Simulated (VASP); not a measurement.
## Ba3SbP: single point with PBE+D4

Ba3SbP:

```xyz
5
Lattice="6.1132 0.0000 0.0000 0.0000 6.1132 0.0000 0.0000 0.0000 6.1132" Properties=species:S:1:pos:R:3 pbc="T T T"
Ba    0.0000    3.0566    3.0566
Ba    3.0566    0.0000    3.0566
Ba    3.0566    3.0566    0.0000
Sb    0.0000    0.0000    0.0000
P     3.0566    3.0566    3.0566
```

```
Program                : VASP 6.6.1
Task                   : single point
Functional             : PBE
Dispersion             : D4
Potentials or basis    : VASP PAW PBE potentials, release 64 (Ba_sv, Sb, P)
Cutoff                 : 500 eV
k mesh                 : 3 × 3 × 3
Occupations            : gaussian, width 0.01 eV
Spin                   : no spin polarisation
Dipole correction      : no
Further INCAR settings : ALGO = Normal; EDIFF = 1e-06; NBANDS = 28
```

| Property | Result |
| --- | --- |
| Pressure | -0.6 GPa |
| Band gap on the k mesh | 0.27 eV |
| Dispersion energy per atom | -0.203 eV |

Levels at points of the mesh, in eV from the valence-band top:
```csv
k point,band 16,band 17,band 18,band 19,band 20,band 21,band 22,band 23,band 24,band 25
"(0.00, 0.00, 0.00)",-0.56,-0.56,0.00,0.00,0.00,0.27,0.48,0.48,0.57,0.57
```

Wall time 30 s on 1 thread of Intel Xeon 8481C, on a shared host, peak memory 0.33 GiB.

Caveat: semilocal functionals underestimate gaps, and a narrow one can read as zero; spin-orbit coupling is left out, which moves the levels of the heavy elements; an odd mesh through Γ misses points on the zone boundary, where band edges can lie.
